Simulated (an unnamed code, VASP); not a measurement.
**Two plane-wave programs on Al**

INCAR

```
SYSTEM = Al
ALGO = Normal ; EDIFF = 1E-7
ENCUT = 520 ; ISIF = 2
ISMEAR = -1 ; LASPH = .TRUE.
LCHARG = .FALSE. ; LREAL = .FALSE.
LWAVE = .FALSE. ; NBANDS = 8
NELM = 100 ; PREC = Accurate
SIGMA = 0.1
```

KPOINTS

```
k-points
0
G
  22 22 22
  0 0 0
```

The input POSCAR:

```
Al
1.0
    0.0000000000      1.9085270097      1.9085270097
    1.9085270097      0.0000000000      1.9085270097
    1.9085270097      1.9085270097      0.0000000000
Al
1
Direct
    0.0000000000      0.0000000000      0.0000000000
```

Input for the unnamed code:

```yaml
crystal:
  lattice:
    - [0.0, 1.9085270094, 1.9085270094]
    - [1.9085270094, 0.0, 1.9085270094]
    - [1.9085270094, 1.9085270094, 0.0]
  atoms:
    - { symbol: Al, position: [0.0, 0.0, 0.0] }
hamiltonian:
  xc: lda
  pseudopotentials:
    kind: paw
    paw:
      Al: "pseudopotentials/Al.paw"
basis:
  ecutwfc: 420
  fft_grid_basis: typed
kpoints:
  mp_grid: { grid: [22, 22, 22], shift: [0, 0, 0] }
magnetization:
  spin_polarized: false
scf:
  occupations: { method: fermi_dirac, width: 0.1 }
output:
  stress: true
```

Alike in both runs: task single point; functional LDA; k mesh 22 × 22 × 22; occupations fermi-dirac, width 0.1 eV; no spin polarisation.

```csv
,VASP,unnamed code
version,VASP 6.6.1,unnamed code
potentials or method,"VASP PAW LDA potentials, release 64 (Al), cutoff 520 eV","plane waves (420 eV) with PAW, scalar-relativistic"
valence electrons in the cell,3,3
```

The unnamed code gave:

| Property | Result |
| --- | --- |
| pressure (GPa) | 14.4 |

Question: Which values does VASP return?

Answer: Pressure (GPa): 14.6.

LDA's correlation is that of Perdew and Zunger in VASP and of Perdew and Wang (1992) in the unnamed code.
